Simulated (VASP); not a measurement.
# HPbNO4 (P2_1/m) in VASP: further runs

HPbNO4 is run at these levels: PBE+D3(BJ), r2SCAN, RPBE; tasks: single point.

Program: VASP 6.6.1. These are calculated values, not measurements. Logs are shortened: lines on timing, memory, paths and dates and some standing lists are left out, and cuts for length are marked.

## (1) The cell of the first run

It takes space group P2_1/m (No. 11, monoclinic). The conventional cell has a = 6.889 Å, b = 4.161 Å, c = 7.922 Å, α = 90.00°, β = 115.14°, γ = 90.00°. Within 1.3 Å of H (site symmetry m) lie 1 O at 0.99 Å. Pb (site symmetry m) has 8 O at 2.46 to 3.06 Å and 3 H at 2.96 to 2.98 Å and 1 N at 3.27 Å within 3.3 Å. N (site symmetry m) has 3 O at 1.24 to 1.28 Å within 1.7 Å. O (site symmetry m) has 1 H at 0.99 Å within 1.3 Å. O (site symmetry m) has 1 N at 1.24 Å within 1.7 Å. O (site symmetry m) has 1 N at 1.27 Å within 1.7 Å. O (site symmetry m) has 1 N at 1.28 Å within 1.7 Å.

## (2) Single point, PBE+D3(BJ)

Input file INCAR:

```
SYSTEM = HPbNO4
PREC = Accurate
ENCUT = 1340
EDIFF = 1E-6
ISMEAR = -1
SIGMA = 0.05
LREAL = .FALSE.
LASPH = .TRUE.
NELM = 120
ALGO = Normal
ISIF = 2
LWAVE = .FALSE.
LCHARG = .TRUE.
GGA = PE
IVDW = 12
LELF = .TRUE.
LVHAR = .TRUE.
NBANDS = 57
GGA_COMPAT = .FALSE.
```

Input file KPOINTS:

```
regular mesh
0
G
  3 5 3
  0 0 0
```

Input file POSCAR:

```
HPbNO4
1.0
    6.8891279802      0.0000000000      0.0042496268
    0.0000000000      4.1607256945      0.0000000000
   -3.3700366664      0.0000000000      7.1695274386
H Pb N O
2 2 2 8
Direct
    0.2245391411      0.7500000000      0.5117678179
    0.7754608589      0.2500000000      0.4882321821
    0.2993962499      0.2500000000      0.2808771281
    0.7006037501      0.7500000000      0.7191228719
    0.2171416089      0.7500000000      0.8373744102
    0.7828583911      0.2500000000      0.1626255898
    0.3286162531      0.7500000000      0.4562704037
    0.4109585898      0.7500000000      0.8738081671
    0.1556840119      0.7500000000      0.9679239308
    0.0748398539      0.7500000000      0.6686980123
    0.6713837469      0.2500000000      0.5437295963
    0.5890414102      0.2500000000      0.1261918329
    0.8443159881      0.2500000000      0.0320760692
    0.9251601461      0.2500000000      0.3313019877
```

Potentials or basis: VASP PAW PBE potentials, release 64 (H_h, Pb_d, N_h, O_h).

On the command line:

```console
cat potpaw_PBE.64/H_h/POTCAR potpaw_PBE.64/Pb_d/POTCAR potpaw_PBE.64/N_h/POTCAR potpaw_PBE.64/O_h/POTCAR > POTCAR
mpirun -np 1 vasp_std > vasp.out
```

OUTCAR:

```text
SYSTEM = HPbNO4
   PREC = Accurate
   ENCUT = 1340
   EDIFF = 1E-6
   ISMEAR = -1
   LREAL = .FALSE.
   LASPH = .TRUE.
   NELM = 120
   ISIF = 2
   GGA = PE
   IVDW = 12
 IVDW          = 12

 ion  position               nearest neighbor table
   1  0.225  0.750  0.512-   7 0.99
   2  0.775  0.250  0.488-  11 0.99
   3  0.299  0.250  0.281-   7 2.46   7 2.46  11 2.52  12 2.75  14 2.77   4 3.98   4 3.98
   4  0.701  0.750  0.719-  11 2.46  11 2.46   7 2.52   8 2.75  10 2.77   3 3.98   3 3.98
   5  0.217  0.750  0.837-   8 1.24   9 1.27  10 1.28
   6  0.783  0.250  0.163-  12 1.24  13 1.27  14 1.28
   7  0.329  0.750  0.456-   1 0.99   3 2.46   3 2.46   4 2.52
   8  0.411  0.750  0.874-   5 1.24   4 2.75
   9  0.156  0.750  0.968-   5 1.27
  10  0.075  0.750  0.669-   5 1.28   4 2.77
  11  0.671  0.250  0.544-   2 0.99   4 2.46   4 2.46   3 2.52
  12  0.589  0.250  0.126-   6 1.24   3 2.75
  13  0.844  0.250  0.032-   6 1.27
  14  0.925  0.250  0.331-   6 1.28   3 2.77

  LATTYP: Found a simple monoclinic cell.
 ALAT       =     6.8891292909
 B/A-ratio  =     0.6039552342
 C/A-ratio  =     1.1499384860
 COS(beta)  =    -0.4248398900

  Lattice vectors:

 A1 = (   6.8891279802,   0.0000000000,   0.0042496268)
 A2 = (   0.0000000000,   4.1607256945,   0.0000000000)
 A3 = (  -3.3700366664,   0.0000000000,   7.1695274386)

Analysis of symmetry for initial positions (statically):
=====================================================================
 Subroutine PRICEL returns:
 Original cell was already a primitive cell.

 Routine SETGRP: Setting up the symmetry group for a
 simple monoclinic supercell.

 Subroutine GETGRP returns: Found  4 space group operations
 (whereof  2 operations were pure point group operations)
 out of a pool of  4 trial point group operations.

The static configuration has the point symmetry S_2 .
 The point group associated with its full space group is C_2h.

Analysis of symmetry for dynamics (positions and initial velocities):
=====================================================================
 Subroutine PRICEL returns:
 Original cell was already a primitive cell.

 Routine SETGRP: Setting up the symmetry group for a
 simple monoclinic supercell.

 Subroutine GETGRP returns: Found  4 space group operations
[... 129 lines left out ...]
   NELECT =      88.0000    total number of electrons
   NUPDOWN=      -1.0000    fix difference up-down
   EMIN   =  10.00;   EMAX   =-10.00  energy-range for DOS
   EFERMI =   0.00;   METHOD = LEGACY
   ISMEAR =    -1;   SIGMA  =   0.05  broadening in eV -4-tet -1-fermi 0-gaus
   EFERMI_NEDOS =   21; number of points for ismear=-14 and -15
   IALGO  =     38    algorithm
   IMIX   =      4    mixing-type and parameters
     AMIX     =   0.40;   BMIX     =  1.00
     AMIX_MAG =   1.60;   BMIX_MAG =  1.00
  volume/ion in A,a.u.               =      14.68        99.09
  Fermi-wavevector in a.u.,A,eV,Ry     =   1.233822  2.331585 20.712372  1.522316
  Thomas-Fermi vector in A             =   2.368537
   LORBIT       =      0    0 simple, 1 ext, 2 COOP (PROOUT), +10 PAW based schemes
   GGA     = PE    functional components
   LHFCALC =     F    Hartree Fock is set to
   AEXX    =    0.0000 exact exchange contribution
   IVDW    =    12    specifies the selected vdW correction
   LEPSILON=     F    determine dielectric tensor
   LRPA    =     F    only Hartree local field effects (RPA)
 non-spin polarized calculation
  energy-cutoff  :     1340.00
  volume of cell :      205.57
 maximum number of plane-waves:     22932
 NGX is ok and might be reduce to    84

 number of electron      88.0000002 magnetization

 Free energy of the ion-electron system (eV)
  ---------------------------------------------------
  ext. energy  EPLUGINS =         0.00000000
  ---------------------------------------------------
  free energy    TOTEN  =       -81.67106198 eV

  energy without entropy =      -81.67106198  energy(sigma->0) =      -81.67106198

 E-fermi :   2.2438     XC(G=0):  -8.5290

 val. band max:        1.0685364181   @ k =  -0.3333   0.0000   0.3333
 cond. band min:       4.1494327624   @ k =  -0.0000   0.2000   0.3333
 fundamental gap:      3.0808963443
 Fermi energy:         2.2438473910

 k-point     1 :       0.0000    0.0000    0.0000
  band No.  band energies     occupation
      1     -24.5833      2.00000
      2     -24.5377      2.00000
      3     -19.2840      2.00000
      4     -19.1745      2.00000
      5     -18.9035      2.00000
      6     -18.8448      2.00000
[... 874 lines left out ...]
     55       9.8888      0.00000
     56       9.9570      0.00000
 [bands above 56 left out]

------------------------ aborting loop because EDIFF is reached ----------------------------------------

 Edisp (eV)   -1.44897

 E8    (eV) :    -0.5109

  FORCE on cell =-STRESS in cart. coord.  units (eV):
  Direction    XX          YY          ZZ          XY          YZ          ZX
  --------------------------------------------------------------------------------------
  -------------------------------------------------------------------------------------
  Total      -0.26002    -0.28951    -0.31281     0.00000     0.00000     0.00880
  in kB      -2.02662    -2.25646    -2.43806     0.00000     0.00000     0.06856
  external pressure =       -2.24 kB  Pullay stress =        0.00 kB

 VOLUME and BASIS-vectors are now :
 -----------------------------------------------------------------------------
  energy-cutoff  :     1340.00
  volume of cell :      205.57
      direct lattice vectors                 reciprocal lattice vectors
     6.889127980  0.000000000  0.004249627     0.145114176  0.000000000  0.068210924
     0.000000000  4.160725694  0.000000000     0.000000000  0.240342689  0.000000000
    -3.370036666  0.000000000  7.169527439    -0.000086014  0.000000000  0.139438776

 POSITION                                       TOTAL-FORCE (eV/Angst)
 -----------------------------------------------------------------------------------
     -0.17780      3.12054      3.67009         0.002307     -0.000000     -0.000506
      3.69689      1.04018      3.50369        -0.002307     -0.000000      0.000506
      1.11601      1.04018      2.01503        -0.000356      0.000000     -0.015992
      2.40308      3.12054      5.15875         0.000356     -0.000000      0.015992
     -1.32607      3.12054      6.00450        -0.008227     -0.000000     -0.004684
      4.84516      1.04018      1.16928         0.008227     -0.000000      0.004684
      0.72623      3.12054      3.27264        -0.006848     -0.000000      0.000002
     -0.11362      3.12054      6.26654         0.004466     -0.000000      0.001353
     -2.18941      3.12054      6.94022         0.000240     -0.000000     -0.000381
     -1.73796      3.12054      4.79457         0.004156     -0.000000      0.009264
      2.79286      1.04018      3.90114         0.006848     -0.000000     -0.000002
      3.63271      1.04018      0.90724        -0.004466     -0.000000     -0.001353
      5.70850      1.04018      0.23356        -0.000240     -0.000000      0.000381
      5.25705      1.04018      2.37921        -0.004156     -0.000000     -0.009264
 -----------------------------------------------------------------------------------
    total drift:                                0.000000     -0.000000     -0.000000

  FREE ENERGIE OF THE ION-ELECTRON SYSTEM (eV)
  ---------------------------------------------------
  free  energy   TOTEN  =       -83.1200295620 eV

  energy  without entropy=      -83.1200295620  energy(sigma->0) =      -83.12002956
```

OSZICAR:

```text
N       E                     dE             d eps       ncg     rms          rms(c)
DAV:   1     0.168711364090E+04    0.16871E+04   -0.69633E+04  1710   0.323E+03
DAV:   2     0.357639659805E+03   -0.13295E+04   -0.12564E+04  1822   0.704E+02
DAV:   3    -0.384178012166E+02   -0.39606E+03   -0.37818E+03  2208   0.316E+02
DAV:   4    -0.893099472747E+02   -0.50892E+02   -0.49693E+02  2403   0.110E+02
DAV:   5    -0.910980166759E+02   -0.17881E+01   -0.17660E+01  2612   0.217E+01    0.202E+01
DAV:   6    -0.817110634674E+02    0.93870E+01   -0.34056E+01  2708   0.309E+01    0.766E+00
DAV:   7    -0.817473871911E+02   -0.36324E-01   -0.39955E+00  1972   0.926E+00    0.489E+00
DAV:   8    -0.817247720101E+02    0.22615E-01   -0.14362E+00  2556   0.665E+00    0.180E+00
DAV:   9    -0.816629936325E+02    0.61778E-01   -0.23069E-01  2540   0.310E+00    0.545E-01
DAV:  10    -0.816700692870E+02   -0.70757E-02   -0.79577E-02  2340   0.142E+00    0.284E-01
DAV:  11    -0.816705679404E+02   -0.49865E-03   -0.59493E-03  2284   0.536E-01    0.108E-01
DAV:  12    -0.816709612236E+02   -0.39328E-03   -0.13558E-03  2236   0.191E-01    0.418E-02
DAV:  13    -0.816710519079E+02   -0.90684E-04   -0.16521E-04  2420   0.876E-02    0.131E-02
DAV:  14    -0.816710583747E+02   -0.64667E-05   -0.22983E-05  2132   0.277E-02    0.628E-03
DAV:  15    -0.816710614433E+02   -0.30686E-05   -0.73691E-06  2108   0.157E-02    0.440E-03
DAV:  16    -0.816710619783E+02   -0.53502E-06   -0.11184E-06  1476   0.813E-03
   1 F= -.83120030E+02 E0= -.83120030E+02  d E =-.204991E-10
```

stdout:

```text
POSCAR found type information on POSCAR H PbN O
 POSCAR found :  4 types and      14 ions
 scaLAPACK will be used
 LDA part: xc-table for (Slater+PW92), standard interpolation
 POSCAR, INCAR and KPOINTS ok, starting setup
 FFT: planning ... GRIDC
 FFT: planning ... GRID_SOFT
 FFT: planning ... GRID
 WAVECAR not read
 entering main loop
```

Wall time 20 min (1 thread of Intel Xeon Platinum 8488C (Sapphire Rapids), shared host); peak memory 1.1 GiB.

Results:

- Free energy: -83.1200 eV
- Pressure: -0.2 GPa
- Largest force: 0.016 eV/Å
- Band gap on the k mesh: 3.08 eV (least direct gap 3.22 eV)
- Dispersion energy per atom: -0.103 eV

Forces on the atoms (eV/Å):
```
H    0.002  0.000 -0.001
H   -0.002  0.000  0.001
Pb   0.000  0.000 -0.016
Pb   0.000  0.000  0.016
N   -0.008  0.000 -0.005
N    0.008  0.000  0.005
O   -0.007  0.000  0.000
O    0.004  0.000  0.001
O    0.000  0.000  0.000
O    0.004  0.000  0.009
O    0.007  0.000  0.000
O   -0.004  0.000 -0.001
O    0.000  0.000  0.000
O   -0.004  0.000 -0.009
```

Caveat: spin-orbit coupling is left out, which moves the levels of the heavy elements.

(Part 1 of 2 ends here.)
